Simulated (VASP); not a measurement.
# Mg16O17 (a cell with a defect) in VASP: further runs

Mg16O17 (a cell with a defect) is run at these levels: PBE; tasks: single point.

All numbers are computed with VASP 6.6.1; they aren't measurements. Logs are shortened: lines on timing, memory, paths and dates and some standing lists are left out, and cuts for length are marked.

### Step 1. The cell of the first run

The cell holds a defect, 33 atoms: a = 7.369 Å, b = 7.369 Å, c = 7.369 Å, α = 109.47°, β = 109.47°, γ = 109.47°.

### Step 2. Single point, PBE

The input, INCAR:

```
SYSTEM = Mg16O17
  ALGO = Normal
  EDIFF = 1E-6
  ENCUT = 520
  GGA = PE
  GGA_COMPAT = .False.
  ISIF = 2
  ISMEAR = -1
  LASPH = .True.
  LCHARG = .False.
  LREAL = Auto
  LWAVE = .False.
  NBANDS = 89
  NELECT = 136.0
  NELM = 120
  PREC = Accurate
  SIGMA = 0.01
```

The input, KPOINTS:

```
k-points
0
Gamma
  1 1 1
  0 0 0
```

The input, POSCAR:

```
Mg16O17
1.0
   -4.2543812300      4.2543812300      4.2543812300
    4.2543812300     -4.2543812300      4.2543812300
    4.2543812300      4.2543812300     -4.2543812300
Mg O
16 17
Direct
   -0.0094886889     -0.0096397097      0.0054540246
    0.0005219325      0.2413936233      0.7499562986
   -0.0045052380      0.4972021513      0.4994494816
    0.0128344163      0.7623712650      0.2759521154
    0.2415229018      0.0004886727      0.7500043667
    0.2816853815      0.2815740845      0.5052855830
    0.2366627356      0.4900011041      0.2259068824
    0.2477612943      0.7498325438      0.0043358832
    0.4973548174     -0.0046119515      0.4994265641
    0.4903023230      0.2364574178      0.2260436825
    0.5218901128      0.5217915086     -0.0080901307
    0.4858167118      0.7683496902      0.7535918449
    0.7626271189      0.0126300388      0.2759424782
    0.7500093028      0.2476690365      0.0043576255
    0.7683730778      0.4857755778      0.7536819873
    0.7331066097      0.7329668714      0.4980772492
    0.0017410287      0.0016105750      0.5211178501
    0.0002405755      0.2600659039      0.2557330764
   -0.0033051810      0.4959685994      0.0034754760
   -0.0058936890      0.7451540726      0.7515094034
    0.2602612319      0.0000982517      0.2557557589
    0.2300648313      0.2299592930     -0.0227520748
    0.2099831801      0.4982408452      0.7525653736
    0.2443744328      0.7450399550      0.4998665811
    0.4961276120     -0.0034589049      0.0034516183
    0.4984187795      0.2100016317      0.7525798293
    0.4672317530      0.4670200888      0.3981482637
    0.4961688636      0.7564232790      0.2471709617
    0.7452538521     -0.0060254356      0.7514851931
    0.7451504293      0.2442055481      0.4998391975
    0.7565833493      0.4959878737      0.2471766029
    0.8166558924      0.8163936921      0.0959548470
    0.5489334109      0.5490056894      0.7469543344
```

Potentials or basis: VASP PAW PBE potentials, release 64 (Mg, O).

On the command line:

```console
$ cat potpaw_PBE.64/Mg/POTCAR potpaw_PBE.64/O/POTCAR > POTCAR
$ mpirun -np 1 vasp_gam > vasp.out
```

OUTCAR:

```text
SYSTEM = Mg16O17
   EDIFF = 1E-6
   ENCUT = 520
   GGA = PE
   ISIF = 2
   ISMEAR = -1
   LASPH = .True.
   LREAL = Auto
   NELECT = 136.0
   NELM = 120
   PREC = Accurate

 ion  position               nearest neighbor table
   1  0.991  0.990  0.005-  32 1.94  20 2.14  29 2.14  22 2.17  18 2.17  21 2.18   8 3.00  14 3.00
                            13 3.00   4 3.00   7 3.01  10 3.01   6 3.03  15 3.04  12 3.04   5 3.05
   2  0.001  0.241  0.750-  23 1.99  22 1.99  17 2.00  29 2.15  30 2.16  19 2.18  13 2.85   7 2.86
                            15 2.87   5 2.90   9 3.03  14 3.04   3 3.05   1 3.05   8 3.06  16 3.06
   3  0.995  0.497  0.499-  23 2.00  18 2.07  31 2.09  24 2.11  20 2.13  30 2.14  15 2.90  13 2.92
                             4 2.94  12 2.96  14 2.98  16 3.00   5 3.03   6 3.03   8 3.04  10 3.04
   4  0.013  0.762  0.276-  32 1.86  24 2.01  31 2.11  17 2.11  21 2.15  19 2.23   5 2.85   9 2.92
                             3 2.94  11 2.97   7 3.00   1 3.00  13 3.01  16 3.03   8 3.05  14 3.10
   5  0.242  0.000  0.750-  22 1.99  26 1.99  17 2.00  20 2.15  24 2.16  25 2.18   4 2.85  10 2.87
                            12 2.87   2 2.90   3 3.03   8 3.04   9 3.05   1 3.05  14 3.06  16 3.06
   6  0.282  0.282  0.505-  33 1.92  27 2.13  18 2.18  21 2.18  26 2.33  23 2.33  17 2.45  11 2.93
                            15 2.94  12 2.94   7 2.95  10 2.95   1 3.03   3 3.03   9 3.03  13 3.13
   7  0.237  0.490  0.226-  27 1.85  19 2.00  18 2.12  22 2.14  28 2.15  24 2.22   2 2.86   8 2.90
                            14 2.93   6 2.95  16 2.99   4 3.00   1 3.01   9 3.04  10 3.05   3 3.10
   8  0.248  0.750  0.004-  23 1.99  28 2.06  21 2.08  25 2.11  20 2.14  19 2.14  15 2.89   7 2.90
                            10 2.93  12 2.95   9 2.98   1 3.00  11 3.03   3 3.04   5 3.04   4 3.05
   9  0.497  0.995  0.499-  26 2.00  21 2.07  28 2.09  30 2.11  29 2.13  24 2.14  12 2.90   4 2.92
[... 16 lines left out ...]
  18  0.000  0.260  0.256-   3 2.07  14 2.08   7 2.12  13 2.15   1 2.17   6 2.18
  19  0.997  0.496  0.003-   7 2.00  15 2.00  14 2.11   8 2.14   2 2.18   4 2.23
  20  0.994  0.745  0.752-  15 2.08   3 2.13   8 2.14  16 2.14   1 2.14   5 2.15
  21  0.260  0.000  0.256-   9 2.07   8 2.08  10 2.12   4 2.15   1 2.18   6 2.18
  22  0.230  0.230  0.977-   5 1.99   2 1.99   7 2.14  10 2.14   1 2.17  11 2.42
[... 8 lines left out ...]
  31  0.757  0.496  0.247-  14 2.06   3 2.09   4 2.11  10 2.15  16 2.18  11 2.20
  32  0.817  0.816  0.096-   4 1.86  13 1.86   1 1.94  11 2.16  15 2.67  12 2.68
  33  0.549  0.549  0.747-  12 1.82  15 1.82   6 1.92  11 1.95

  LATTYP: Found a body centered cubic cell.
 ALAT       =     8.5087624600

  Lattice vectors:

 A1 = (  -4.2543812300,   4.2543812300,   4.2543812300)
 A2 = (   4.2543812300,  -4.2543812300,   4.2543812300)
 A3 = (   4.2543812300,   4.2543812300,  -4.2543812300)

Analysis of symmetry for initial positions (statically):
=====================================================================
 Subroutine PRICEL returns:
 Original cell was already a primitive cell.

 Routine SETGRP: Setting up the symmetry group for a
 body centered cubic supercell.

 Subroutine GETGRP returns: Found  1 space group operations
 (whereof  1 operations were pure point group operations)
 out of a pool of 48 trial point group operations.
[... 171 lines left out ...]
   IMIX   =      4    mixing-type and parameters
     AMIX     =   0.40;   BMIX     =  1.00
     AMIX_MAG =   1.60;   BMIX_MAG =  1.00
  volume/ion in A,a.u.               =       9.33        62.99
  Fermi-wavevector in a.u.,A,eV,Ry     =   1.246612  2.355756 21.144027  1.554042
  Thomas-Fermi vector in A             =   2.380782
   LORBIT       =      0    0 simple, 1 ext, 2 COOP (PROOUT), +10 PAW based schemes
   GGA     = PE    functional components
   LHFCALC =     F    Hartree Fock is set to
   AEXX    =    0.0000 exact exchange contribution
   IVDW    =     0    specifies the selected vdW correction
   LEPSILON=     F    determine dielectric tensor
   LRPA    =     F    only Hartree local field effects (RPA)
 non-spin polarized calculation
  energy-cutoff  :      520.00
  volume of cell :      308.01
 maximum number of plane-waves:      4196
 NGX is ok and might be reduce to    54

 number of electron     135.9999996 magnetization

 Free energy of the ion-electron system (eV)
  ---------------------------------------------------
  ext. energy  EPLUGINS =         0.00000000
  ---------------------------------------------------
  free energy    TOTEN  =      -179.72769381 eV

  energy without entropy =     -179.72769381  energy(sigma->0) =     -179.72769381

 E-fermi :   6.1168     XC(G=0): -11.1268

 val. band max:        5.8737066818   @ k =   0.0000   0.0000   0.0000
 cond. band min:       7.6909395315   @ k =   0.0000   0.0000   0.0000
 fundamental gap:      1.8172328497
 Fermi energy:         6.1168197107

 k-point     1 :       0.0000    0.0000    0.0000
  band No.  band energies     occupation
      1     -14.2658      2.00000
      2     -13.4363      2.00000
      3     -13.4056      2.00000
      4     -13.2809      2.00000
      5     -13.1938      2.00000
      6     -13.1485      2.00000
[... 72 lines left out ...]
     79      12.2299      0.00000
     80      12.4680      0.00000
 [bands above 80 left out]

------------------------ aborting loop because EDIFF is reached ----------------------------------------

  FORCE on cell =-STRESS in cart. coord.  units (eV):
  Direction    XX          YY          ZZ          XY          YZ          ZX
  --------------------------------------------------------------------------------------
  -------------------------------------------------------------------------------------
  Total       42.7842975     42.8092805     28.5410065      4.2547699      0.1480061      0.1436855
  in kB      222.5490705    222.6790236    148.4604125     22.1318367      0.7698763      0.7474019
  external PRESSURE =     197.8961689 kB  Pullay stress =       0.0000000 kB

 VOLUME and BASIS-vectors are now :
 -----------------------------------------------------------------------------
  energy-cutoff  :      520.00
  volume of cell :      308.01
      direct lattice vectors                 reciprocal lattice vectors
    -4.254381230  4.254381230  4.254381230     0.000000000  0.117525904  0.117525904
     4.254381230 -4.254381230  4.254381230     0.117525904  0.000000000  0.117525904
     4.254381230  4.254381230 -4.254381230     0.117525904  0.117525904  0.000000000

 POSITION                                       TOTAL-FORCE (eV/Angst)
 -----------------------------------------------------------------------------------
      0.02256      0.02385      8.40418         0.045660      0.046138      0.201411
      4.21536      2.16584     -2.16140         0.025620     -0.009394     -0.003784
      0.00492      4.24478      4.22565         0.016403     -0.001872      0.004324
      4.36282     -2.01481      2.12401        -0.073898     -0.033056      0.033916
      2.16535      4.21626     -2.16120        -0.012010      0.026825     -0.003152
      2.14920      2.15015      0.24664        -0.042351     -0.042232     -0.089107
[... 25 lines left out ...]
      0.40711      0.40934      6.53939        -0.040682     -0.039741      0.250449
      3.17814      3.17752      1.49322         0.057404      0.075229     -0.783230
 -----------------------------------------------------------------------------------
    total drift:                               -0.007487     -0.008484     -0.007436

  FREE ENERGIE OF THE ION-ELECTRON SYSTEM (eV)
  ---------------------------------------------------
  free  energy   TOTEN  =      -179.7276938146 eV

  energy  without entropy=     -179.7276938146  energy(sigma->0) =     -179.72769381
```

stdout:

```text
POSCAR found type information on POSCAR MgO
 POSCAR found :  2 types and      33 ions
 scaLAPACK will be used
 LDA part: xc-table for (Slater+PW92), standard interpolation
 POSCAR, INCAR and KPOINTS ok, starting setup
 FFT: planning ... GRIDC
 FFT: planning ... GRID_SOFT
 FFT: planning ... GRID
 WAVECAR not read
 entering main loop
 the old and the new charge density differ
 old charge density:   134.00000 new  136.00000
    0.321E+01
```

Wall time 80 s (1 thread of AMD EPYC (Zen 3), shared host); peak memory 0.36 GiB.

Results:

| Quantity | Value |
| --- | --- |
| Free energy | -179.7277 eV |
| Largest force | 0.789 eV/Å |

Forces on the atoms (eV/Å):
```
Mg   0.046  0.046  0.201
Mg   0.026 -0.009 -0.004
Mg   0.016 -0.002  0.004
Mg  -0.074 -0.033  0.034
Mg  -0.012  0.027 -0.003
Mg  -0.042 -0.042 -0.089
Mg   0.038  0.062  0.037
Mg   0.000 -0.022  0.004
Mg  -0.002  0.017  0.003
Mg   0.064  0.032  0.038
Mg  -0.035 -0.034  0.032
Mg  -0.097  0.051  0.038
Mg  -0.032 -0.076  0.033
Mg  -0.023  0.000  0.003
Mg   0.055 -0.103  0.035
Mg  -0.088 -0.088  0.320
O   -0.015 -0.012 -0.071
O    0.016  0.021  0.068
O    0.025 -0.001 -0.017
O    0.068 -0.085 -0.047
O    0.021  0.014  0.068
O    0.043  0.045 -0.063
O    0.136 -0.147 -0.181
O   -0.019 -0.010 -0.018
O    0.003  0.023 -0.016
O   -0.149  0.137 -0.180
O    0.141  0.143  0.244
O   -0.017 -0.023  0.063
O   -0.084  0.068 -0.046
O   -0.006 -0.020 -0.019
O   -0.022 -0.016  0.063
O   -0.041 -0.040  0.250
O    0.057  0.075 -0.783
```

Levels at points of the mesh, in eV from the Fermi level:
```
           k point  band 64  band 65  band 66  band 67  band 68  band 69  band 70  band 71  band 72  band 73
(0.00, 0.00, 0.00)    -2.76    -2.68    -1.99    -1.32    -0.24     1.57     5.59     5.65     5.73     5.82
```

Caveat: the k points lie up to 1.04 Å⁻¹ apart, too coarse for converged energies, forces and pressures; the cell carries a net charge on a neutralising background, which shifts energy and pressure; the cell is charged against a uniform background, so pressure and absolute levels hang on convention.

### Step 3. Single point, PBE

The input, INCAR:

```
SYSTEM = Mg16O17
PREC     = Accurate       ! precision mode
ENCUT    = 520            ! plane-wave cutoff, eV
EDIFF    = 1E-6           ! SCF threshold, eV
ISMEAR   = -1             ! smearing method
SIGMA    = 0.01           ! smearing width, eV
LREAL    = Auto         
LASPH    = .TRUE.         ! aspherical terms in the spheres
NELM     = 120            ! most SCF steps
ALGO     = Normal         ! electronic algorithm
ISIF     = 2              ! what is computed and relaxed
LWAVE    = .FALSE.        ! write WAVECAR
LCHARG   = .TRUE.         ! write CHGCAR
GGA      = PE             ! functional
LELF     = .TRUE.         ! ELF
LVHAR    = .TRUE.       
NBANDS   = 89             ! bands
NELECT   = 136.0        
GGA_COMPAT= .FALSE.
```

The input, KPOINTS:

```
Automatic mesh
0
G
  1 1 1
  0 0 0
```

The input, POSCAR:

```
Mg16O17
1.0
   -4.2543812300      4.2543812300      4.2543812300
    4.2543812300     -4.2543812300      4.2543812300
    4.2543812300      4.2543812300     -4.2543812300
Mg O
16 17
Direct
   -0.0322788421     -0.0323761536     -0.0080911884
    0.0061758687      0.2470454440      0.7499593543
    0.0016494761      0.4996860613      0.4994292672
    0.0111971630      0.7607362446      0.2759609298
    0.2471253616      0.0060960686      0.7500074223
    0.2627328017      0.2625944737      0.4980838306
    0.2335165671      0.4868564635      0.2259046494
    0.2542999655      0.7519629359      0.0043613863
    0.4998601171      0.0015670904      0.4994520672
    0.4871974061      0.2333540288      0.2260419196
    0.5127134552      0.5125637272      0.0054567277
    0.4828497704      0.7653934436      0.7535954882
    0.7609295747      0.0109331998      0.2759511752
    0.7521165422      0.2541872582      0.0043395265
    0.7655237798      0.4829185230      0.7536859831
    0.7213173512      0.7212079346      0.5052942799
    0.0171234067      0.0169943632      0.5211234913
   -0.0116381202      0.2486198210      0.2471761328
    0.0051189583      0.5043910933      0.0034773564
    0.0401779932      0.7517743068      0.7525830025
    0.2488050419     -0.0117909038      0.2471817741
    0.2448991860      0.2447950580     -0.0227525449
    0.2551205314      0.5038485937      0.7514895415
    0.2524374150      0.7531071681      0.4998715172
    0.5045195491      0.0049374983      0.0034534987
    0.5039714083      0.2550145230      0.7515138694
    0.4287401390      0.4285301202      0.3981402720
    0.4932808995      0.7531079907      0.2557348393
    0.7519362575      0.0401831643      0.7525681943
    0.7532472589      0.2523012024      0.4998441336
    0.7532714693      0.4931097818      0.2557575218
    0.7771851701      0.7769242626      0.0959662470
    0.6955382793      0.6956118505      0.7469558623
```

Potentials or basis: VASP PAW PBE potentials, release 64 (Mg, O).

On the command line:

```console
$ cat potpaw_PBE.64/Mg/POTCAR potpaw_PBE.64/O/POTCAR > POTCAR
$ mpirun -np 1 vasp_gam > vasp.out
```

Wall time 2.2 min (1 thread of Intel Xeon 8481C, shared host); peak memory 0.39 GiB.

Results (log left out):

| Quantity | Value |
| --- | --- |
| Free energy | -179.7271 eV |
| Largest force | 0.789 eV/Å |

Forces on the atoms (eV/Å):
```
Mg  -0.034 -0.034 -0.031
Mg   0.026 -0.010  0.003
Mg  -0.002  0.016 -0.002
Mg  -0.074 -0.034 -0.034
Mg  -0.013  0.027  0.002
Mg  -0.089 -0.089 -0.318
Mg   0.038  0.063 -0.037
Mg  -0.023 -0.001 -0.003
Mg   0.015 -0.002 -0.004
Mg   0.064  0.033 -0.038
Mg   0.046  0.046 -0.202
Mg  -0.097  0.052 -0.035
Mg  -0.032 -0.076 -0.032
Mg   0.000 -0.023 -0.004
Mg   0.056 -0.104 -0.032
Mg  -0.043 -0.043  0.088
O   -0.012 -0.013  0.070
O   -0.018 -0.025 -0.062
O    0.025  0.002  0.018
O   -0.148  0.140  0.183
O   -0.023 -0.017 -0.063
O    0.043  0.045  0.061
O   -0.084  0.069  0.048
O   -0.020 -0.008  0.017
O    0.005  0.025  0.018
O    0.069 -0.086  0.050
O    0.141  0.144 -0.246
O    0.017  0.017 -0.073
O    0.139 -0.148  0.182
O   -0.006 -0.019  0.017
O    0.017  0.016 -0.072
O   -0.041 -0.040 -0.250
O    0.057  0.075  0.783
```

Levels at points of the mesh, in eV from the Fermi level:
| k point | band 64 | band 65 | band 66 | band 67 | band 68 | band 69 | band 70 | band 71 | band 72 | band 73 |
| --- | --- | --- | --- | --- | --- | --- | --- | --- | --- | --- |
| (0.00, 0.00, 0.00) | -2.76 | -2.68 | -1.99 | -1.32 | -0.24 | 1.57 | 5.59 | 5.65 | 5.73 | 5.82 |

Caveat: the k points lie up to 1.04 Å⁻¹ apart, too coarse for converged energies, forces and pressures; the cell carries a net charge on a neutralising background, which shifts energy and pressure; the cell is charged against a uniform background, so pressure and absolute levels hang on convention.

### Step 4. Single point, PBE

The input, INCAR:

```
PREC     = Accurate       # precision mode
ENCUT    = 520            # plane-wave cutoff, eV
EDIFF    = 1E-6           # SCF threshold, eV
ISMEAR   = -1             # smearing method
SIGMA    = 0.01           # smearing width, eV
LREAL    = Auto         
LASPH    = True           # aspherical terms in the spheres
NELM     = 120            # most SCF steps
ALGO     = Normal         # electronic algorithm
ISIF     = 2              # what is computed and relaxed
LWAVE    = False          # write WAVECAR
LCHARG   = False          # write CHGCAR
GGA      = PE             # functional
NELECT   = 136.0        
NBANDS   = 89             # bands
GGA_COMPAT= False
```

The input, KPOINTS:

```
Automatic mesh
0
Gamma
  1 1 1
```

The input, POSCAR:

```
Mg16O17
1.0
   -4.2543812300      4.2543812300      4.2543812300
    4.2543812300     -4.2543812300      4.2543812300
    4.2543812300      4.2543812300     -4.2543812300
Mg O
16 17
Direct
   -0.0299498313     -0.0300675922     -0.0024238542
    0.0048129208      0.2411662107      0.7483685236
   -0.0020410724      0.4978550077      0.4981952452
    0.0145199729      0.7674158294      0.2843245432
    0.2412749221      0.0048244384      0.7484889877
    0.2976416385      0.2975395085      0.5144366200
    0.2298341280      0.4852856123      0.2175080111
    0.2518280432      0.7516959170      0.0059163715
    0.4979514965     -0.0021531921      0.4981953627
    0.4858315201      0.2297164845      0.2179362755
    0.5252589928      0.5251411144     -0.0024235017
    0.4790448692      0.7751832339      0.7566182544
    0.7676680399      0.0142728159      0.2843293618
    0.7518313069      0.2516980595      0.0059161365
    0.7752886546      0.4791183229      0.7567966588
    0.7145088406      0.7144069456      0.5144385004
    0.0106181128      0.0105003519      0.5235102074
   -0.0068060426      0.2549729188      0.2516538698
    0.0017038906      0.4972571534      0.0013500201
    0.0104231374      0.7459679395      0.7530965907
    0.2551831727     -0.0069422551      0.2516559852
    0.2335548806      0.2335092805     -0.0305372257
    0.2402383437      0.5045321244      0.7530421762
    0.2478873996      0.7521166597      0.5023925653
    0.4973998299      0.0016363132      0.0014251191
    0.5047386174      0.2402860592      0.7530972959
    0.4359277883      0.4356206931      0.3739367523
    0.4942917398      0.7560701136      0.2516516368
    0.7461194304      0.0104158508      0.7530414711
    0.7521735423      0.2478271088      0.5023891571
    0.7562082066      0.4940834839      0.2516536347
    0.8010532709      0.8006962272      0.1041342973
    0.6165434779      0.6164161974      0.7353479462
```

On the command line:

```console
$ cat potpaw_PBE.64/Mg/POTCAR potpaw_PBE.64/O/POTCAR > POTCAR
$ mpirun -np 1 vasp_gam > vasp.out
```

It took 72 s on 1 thread of Intel Xeon 8481C, shared host; peak memory 0.39 GiB.

The run converged. Its results:

| Property | Result |
| --- | --- |
| Free energy | -178.8098 eV |
| Largest force | 0.047 eV/Å |

Forces in eV/Å, atoms in the order of the input:
```
Mg   0.005  0.008  0.002
Mg  -0.019  0.012  0.000
Mg   0.001  0.000 -0.002
Mg  -0.020  0.002  0.001
Mg   0.010 -0.019  0.000
Mg   0.005  0.008  0.005
Mg   0.012  0.004  0.001
Mg  -0.002 -0.004  0.000
Mg   0.001  0.000  0.002
Mg  -0.011  0.007  0.001
Mg   0.004  0.008 -0.002
Mg   0.002  0.000  0.000
Mg  -0.001 -0.022  0.001
Mg  -0.002 -0.004  0.001
Mg  -0.022  0.017  0.000
Mg   0.005  0.007 -0.005
O    0.002  0.001 -0.001
O    0.006 -0.011  0.003
O   -0.015  0.016 -0.001
O   -0.017  0.014  0.010
O   -0.011  0.009 -0.001
O    0.006  0.006  0.001
O    0.012 -0.013  0.001
O    0.027 -0.008 -0.001
O   -0.002 -0.015 -0.001
O   -0.015  0.013 -0.010
O    0.034  0.007 -0.003
O    0.005 -0.010 -0.001
O    0.013 -0.016 -0.002
O   -0.018  0.030 -0.001
O   -0.009  0.008  0.002
O    0.009 -0.009  0.000
O    0.004 -0.047 -0.001
```

Levels at points of the mesh, in eV from the Fermi level:
```
           k point  band 64  band 65  band 66  band 67  band 68  band 69  band 70  band 71  band 72  band 73
(0.00, 0.00, 0.00)    -3.49    -3.36    -3.06    -2.78    -0.29     0.77     4.75     4.85     4.98     4.99
```

Caveat: the k points lie up to 1.04 Å⁻¹ apart, too coarse for converged energies, forces and pressures; the cell carries a net charge on a neutralising background, which shifts energy and pressure; the cell is charged against a uniform background, so pressure and absolute levels hang on convention.
